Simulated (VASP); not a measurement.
# Te (P3_121) in VASP: single point with LDA

Aim: the single point of Te with LDA.

All numbers are computed with VASP 6.6.1; they aren't measurements. Logs are shortened: lines on timing, memory, paths and dates and some standing lists are left out, and cuts for length are marked.

## Step 1: The cell of the first run

Symmetry: P3_121, No. 152, trigonal system. Conventional cell: a = 4.289 Å, b = 4.289 Å, c = 5.933 Å, α = 90.00°, β = 90.00°, γ = 120.00°. Te (site symmetry 2) has 6 Te at 2.88 to 3.33 Å within 3.8 Å.

## Step 2: Single point, LDA

Input file INCAR:

```
SYSTEM = Te
PREC = Accurate
ENCUT = 500
EDIFF = 1E-6
ISMEAR = 1
SIGMA = 0.05
LREAL = .False.
LASPH = .True.
NELM = 120
ALGO = Normal
ISIF = 2
LWAVE = .False.
LCHARG = .False.
NBANDS = 16
GGA_COMPAT = .False.
```

Input file KPOINTS:

```
regular mesh
0
Gamma
  5 5 4
  0 0 0
```

Input file POSCAR:

```
Te
1.0
    4.2891465900      0.0000000000      0.0000000000
   -2.1445732950      3.7145099075      0.0000000000
    0.0000000000      0.0000000000      5.9328314982
Te
3
Direct
    0.2827430051      0.0000000000      0.3333333333
    0.0000000000      0.2827430051      0.6666666667
    0.7172569949      0.7172569949      0.0000000000
```

Potentials or basis: VASP PAW LDA potentials, release 64 (Te).

Started as:

```
cat potpaw_LDA.64/Te/POTCAR > POTCAR
mpirun -np 1 vasp_std > vasp.out
```

OUTCAR:

```text
SYSTEM = Te
   PREC = Accurate
   ENCUT = 500
   EDIFF = 1E-6
   ISMEAR = 1
   LREAL = .False.
   LASPH = .True.
   NELM = 120
   ISIF = 2

 ion  position               nearest neighbor table
   1  0.283  0.000  0.333-   3 2.88   2 2.88   3 3.33   3 3.33   2 3.33   2 3.33
   2  0.000  0.283  0.667-   3 2.88   1 2.88   3 3.33   3 3.33   1 3.33   1 3.33
   3  0.717  0.717  0.000-   1 2.88   2 2.88   1 3.33   2 3.33   2 3.33   1 3.33

  LATTYP: Found a hexagonal cell.
 ALAT       =     4.2891465900
 C/A-ratio  =     1.3832195691

  Lattice vectors:

 A1 = (   4.2891465900,   0.0000000000,   0.0000000000)
 A2 = (  -2.1445732950,   3.7145099075,   0.0000000000)
 A3 = (   0.0000000000,   0.0000000000,   5.9328314982)

Analysis of symmetry for initial positions (statically):
=====================================================================
 Subroutine PRICEL returns:
 Original cell was already a primitive cell.

 Routine SETGRP: Setting up the symmetry group for a
 hexagonal supercell.

 Subroutine GETGRP returns: Found  6 space group operations
 (whereof  2 operations were pure point group operations)
 out of a pool of 24 trial point group operations.

The static configuration has the point symmetry C_2 .
 The point group associated with its full space group is D_3 .

Analysis of symmetry for dynamics (positions and initial velocities):
=====================================================================
 Subroutine PRICEL returns:
 Original cell was already a primitive cell.

 Routine SETGRP: Setting up the symmetry group for a
 hexagonal supercell.

 Subroutine GETGRP returns: Found  6 space group operations
 (whereof  2 operations were pure point group operations)
 out of a pool of 24 trial point group operations.

The dynamic configuration has the point symmetry C_2 .
 The point group associated with its full space group is D_3 .

 Subroutine INISYM returns: Found  6 space group operations
 (whereof  2 operations are pure point group operations),
 and found     1 'primitive' translations

----------------------------------------------------------------------------------------

                                     Primitive cell

  volume of cell :      94.5223

  direct lattice vectors                    reciprocal lattice vectors
     4.289146590  0.000000000  0.000000000     0.233146613  0.134607260  0.000000000
    -2.144573295  3.714509908  0.000000000     0.000000000  0.269214520  0.000000000
     0.000000000  0.000000000  5.932831498     0.000000000  0.000000000  0.168553582

  length of vectors
[... 79 lines left out ...]
   NSW    =      0    number of steps for IOM
   IBRION =     -1    ionic relax: 0-MD 1-quasi-New 2-CG
   NFREE  =      0    steps in history (QN), initial steepest desc. (CG)
   ISIF   =      2    stress and relaxation
   ISYM   =      2    0-nonsym 1-usesym 2-fastsym
   POTIM  = 0.5000    time-step for ionic-motion
   TEBEG  =    0.0;   TEEND  =   0.0 temperature during run
   PSTRESS=    0.0 pullay stress
   NELECT =      18.0000    total number of electrons
   NUPDOWN=      -1.0000    fix difference up-down
   EMIN   =  10.00;   EMAX   =-10.00  energy-range for DOS
   EFERMI =   0.00;   METHOD = LEGACY
   ISMEAR =     1;   SIGMA  =   0.05  broadening in eV -4-tet -1-fermi 0-gaus
   EFERMI_NEDOS =   21; number of points for ismear=-14 and -15
   IALGO  =     38    algorithm
   IMIX   =      4    mixing-type and parameters
     AMIX     =   0.40;   BMIX     =  1.00
     AMIX_MAG =   1.60;   BMIX_MAG =  1.00
  volume/ion in A,a.u.               =      31.51       212.62
  Fermi-wavevector in a.u.,A,eV,Ry     =   0.941863  1.779862 12.069797  0.887105
  Thomas-Fermi vector in A             =   2.069415
   LORBIT       =      0    0 simple, 1 ext, 2 COOP (PROOUT), +10 PAW based schemes
   GGA     = CA    functional components
   LHFCALC =     F    Hartree Fock is set to
   AEXX    =    0.0000 exact exchange contribution
   IVDW    =     0    specifies the selected vdW correction
   LEPSILON=     F    determine dielectric tensor
   LRPA    =     F    only Hartree local field effects (RPA)
 non-spin polarized calculation
 Methfessel and Paxton  Order N= 1 SIGMA  =   0.05
  energy-cutoff  :      500.00
  volume of cell :       94.52
 maximum number of plane-waves:      2412
 NGX is ok and might be reduce to    32

 number of electron      17.9999998 magnetization

 Free energy of the ion-electron system (eV)
  ---------------------------------------------------
  ext. energy  EPLUGINS =         0.00000000
  ---------------------------------------------------
  free energy    TOTEN  =       -11.39588900 eV

  energy without entropy =      -11.39606294  energy(sigma->0) =      -11.39594698

 E-fermi :   6.6550     XC(G=0):  -9.6383

 val. band max:        6.6129114760   @ k =   0.4000   0.2000   0.5000
 cond. band min:       7.0421731984   @ k =   0.0000   0.0000   0.5000
 fundamental gap:      0.4292617224
 Fermi energy:         6.6550055815

 k-point     1 :       0.0000    0.0000    0.0000
  band No.  band energies     occupation
      1      -7.2843      2.00000
      2      -3.8279      2.00000
      3      -3.8279      2.00000
      4       3.7804      2.00000
      5       4.1504      2.00000
      6       4.1504      2.00000
[... 300 lines left out ...]
      3      -3.7239      2.00000
      4       0.8208      2.00000
      5       1.7408      2.00000
      6       1.8614      2.00000
[... 8 lines left out ...]
     15      14.2152      0.00000
     16      14.5682      0.00000

------------------------ aborting loop because EDIFF is reached ----------------------------------------

  FORCE on cell =-STRESS in cart. coord.  units (eV):
  Direction    XX          YY          ZZ          XY          YZ          ZX
  --------------------------------------------------------------------------------------
  -------------------------------------------------------------------------------------
  Total        0.0544377      0.0544377      0.1202405      0.0000000      0.0000000      0.0000000
  in kB        0.9227325      0.9227325      2.0381075      0.0000000      0.0000000      0.0000000
  external PRESSURE =       1.2945242 kB  Pullay stress =       0.0000000 kB

 VOLUME and BASIS-vectors are now :
 -----------------------------------------------------------------------------
  energy-cutoff  :      500.00
  volume of cell :       94.52
      direct lattice vectors                 reciprocal lattice vectors
     4.289146590  0.000000000  0.000000000     0.233146613  0.134607260  0.000000000
    -2.144573295  3.714509908  0.000000000     0.000000000  0.269214520  0.000000000
     0.000000000  0.000000000  5.932831498     0.000000000  0.000000000  0.168553582

 POSITION                                       TOTAL-FORCE (eV/Angst)
 -----------------------------------------------------------------------------------
      1.21273      0.00000      1.97761         0.027086      0.000000      0.000000
     -0.60636      1.05025      3.95522        -0.013543      0.023457     -0.000000
      1.53821      2.66426      0.00000        -0.013543     -0.023457     -0.000000
 -----------------------------------------------------------------------------------
    total drift:                                0.000000     -0.000000      0.000000

  FREE ENERGIE OF THE ION-ELECTRON SYSTEM (eV)
  ---------------------------------------------------
  free  energy   TOTEN  =       -11.3958890011 eV

  energy  without entropy=      -11.3960629388  energy(sigma->0) =      -11.39594698
```

OSZICAR:

```text
N       E                     dE             d eps       ncg     rms          rms(c)
DAV:   1     0.701383376358E+02    0.70138E+02   -0.63281E+03   544   0.880E+02
DAV:   2    -0.675932345907E+01   -0.76898E+02   -0.73269E+02   752   0.133E+02
DAV:   3    -0.113520290317E+02   -0.45927E+01   -0.45747E+01   640   0.372E+01
DAV:   4    -0.114330739836E+02   -0.81045E-01   -0.81036E-01   808   0.571E+00
DAV:   5    -0.114344211350E+02   -0.13472E-02   -0.13471E-02   696   0.649E-01    0.134E+01
DAV:   6    -0.114068494935E+02    0.27572E-01   -0.13619E-02   704   0.661E-01    0.837E+00
DAV:   7    -0.113964109604E+02    0.10439E-01   -0.28663E-02   600   0.914E-01    0.279E-01
DAV:   8    -0.113958806336E+02    0.53033E-03   -0.47151E-03   640   0.383E-01    0.137E-01
DAV:   9    -0.113958929285E+02   -0.12295E-04   -0.13526E-04   776   0.758E-02    0.864E-02
DAV:  10    -0.113958901209E+02    0.28076E-05   -0.10571E-05   736   0.192E-02    0.979E-03
DAV:  11    -0.113958890022E+02    0.11188E-05   -0.33508E-06   664   0.105E-02    0.361E-03
DAV:  12    -0.113958890011E+02    0.10469E-08   -0.32229E-07   400   0.337E-03
   1 F= -.11395889E+02 E0= -.11395947E+02  d E =0.173938E-03
```

Run time: 21 s. Hardware: 1 thread of AMD EPYC (Zen 3), shared host; peak memory 0.15 GiB.

Results:

```yaml
Free_energy: -11.3959 eV
Pressure: 0.1 GPa
Largest_force: 0.027 eV/Å
Band_gap_on_the_k_mesh: 0.43 eV (least direct gap 0.60 eV)
```

Forces in eV/Å, atoms in the order of the input:
```
Te   0.027  0.000  0.000
Te  -0.014  0.023  0.000
Te  -0.014 -0.023  0.000
```

Stress tensor (GPa, compression positive):
```
0.09 0.00 0.00
0.00 0.09 0.00
0.00 0.00 0.20
```

Caveat: spin-orbit coupling is left out, which moves the levels of the heavy elements. A k mesh can miss the band edges.
